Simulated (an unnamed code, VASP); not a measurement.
**Ta2N: VASP beside the unnamed code**

File INCAR:

```
SYSTEM = Ta2N
PREC = Accurate ; ENCUT = 520
EDIFF = 1E-6 ; ISMEAR = 0
SIGMA = 0.1 ; LREAL = .FALSE.
LASPH = .TRUE. ; NELM = 100
ALGO = Normal ; ISIF = 2
LWAVE = .FALSE. ; LCHARG = .FALSE.
NBANDS = 50
```

The input KPOINTS:

```
regular mesh
0
G
  6 6 4
  0 0 0
```

Contents of POSCAR:

```
Ta2N
1.0
    5.2965720500      0.0000000000      0.0000000000
   -2.6482860300      4.5869659500      0.0000000000
    0.0000000000      0.0000000000      4.9391825700
Ta N
6 3
Direct
    0.6663616800      0.6663616800      0.7536182600
    0.0000000000      0.3336383200      0.7536182600
    0.3336383200      0.0000000000      0.7536182600
    0.3336383200      0.3336383200      0.2463817400
    0.0000000000      0.6663616800      0.2463817400
    0.6663616800      0.0000000000      0.2463817400
    0.6666666700      0.3333333300      0.5000000000
    0.3333333300      0.6666666700      0.5000000000
    0.0000000000      0.0000000000      0.0000000000
```

Input for the unnamed code:

```yaml
crystal:
  lattice:
    - [5.29657205, 0.0, 0.0]
    - [-2.64828603, 4.58696595, 0.0]
    - [0.0, 0.0, 4.93918257]
  atoms:
    - { symbol: Ta, position: [0.66636168, 0.66636168, 0.75361826] }
    - { symbol: Ta, position: [0.0, 0.33363832, 0.75361826] }
    - { symbol: Ta, position: [0.33363832, 0.0, 0.75361826] }
    - { symbol: Ta, position: [0.33363832, 0.33363832, 0.24638174] }
    - { symbol: Ta, position: [0.0, 0.66636168, 0.24638174] }
    - { symbol: Ta, position: [0.66636168, 0.0, 0.24638174] }
    - { symbol: "N", position: [0.66666667, 0.33333333, 0.5] }
    - { symbol: "N", position: [0.33333333, 0.66666667, 0.5] }
    - { symbol: "N", position: [0.0, 0.0, 0.0] }
basis:
  ecutwfc: 420
kpoints:
  mp_grid: { grid: [6, 6, 4] }
hamiltonian:
  xc: lda
  pseudopotentials: { kind: paw, paw: { folder: soft_1 } }
scf:
  occupations: { method: gaussian, width: 0.1 }
output:
  forces: true
  stress: true
  eigenvalues: true
```

Alike in both runs: task single point; functional LDA; k mesh 6 × 6 × 4; occupations gaussian, width 0.1 eV; no spin polarisation.

|  | VASP | unnamed code |
| --- | --- | --- |
| version | VASP 6.6.1 | unnamed code |
| potentials or method | VASP PAW LDA potentials, release 64 (Ta_pv, N), cutoff 520 eV | scalar-relativistic, plane waves, PAW |
| valence electrons in the cell | 81 | 93 |

|  | VASP | unnamed code | unnamed code less VASP |
| --- | --- | --- | --- |
| gap on the k mesh at the Fermi level (eV) | none | none | - |
| pressure (GPa) | -9.7 | -11.1 | -1.37 |
| traceless stress, the component that is largest in VASP (GPa) | -0.25 | -0.25 | -0.004 |
| rms of the force components (eV/Å) | 0.068 | 0.073 | +0.0057 |

LDA's correlation is that of Perdew and Zunger in VASP and of Perdew and Wang (1992) in the unnamed code. Atom by atom the forces differ by 0.006 eV/Å (rms over components). A gap of «none» marks a metal or a gap that the smearing closes. VASP's potentials hold 81 valence electrons a cell and the unnamed code's 93, so a difference there can come from the potentials and not from the codes.

Spin-orbit coupling is off throughout.

Run times:

- unnamed code: 2 s of wall time on 8 threads of an Intel Xeon Platinum 8259CL (Skylake/Cascade Lake), started by `dft run input.yaml --threads 8 --pin off --max-ram 24576MiB --backend cpu --events-out ev --progress --plain --runs-dir out`.

Each time is that of a single run on a host shared with other jobs, which can slow it. A time includes anything else that the run computed. The unnamed code was a development build. These times show the scale of the cost.
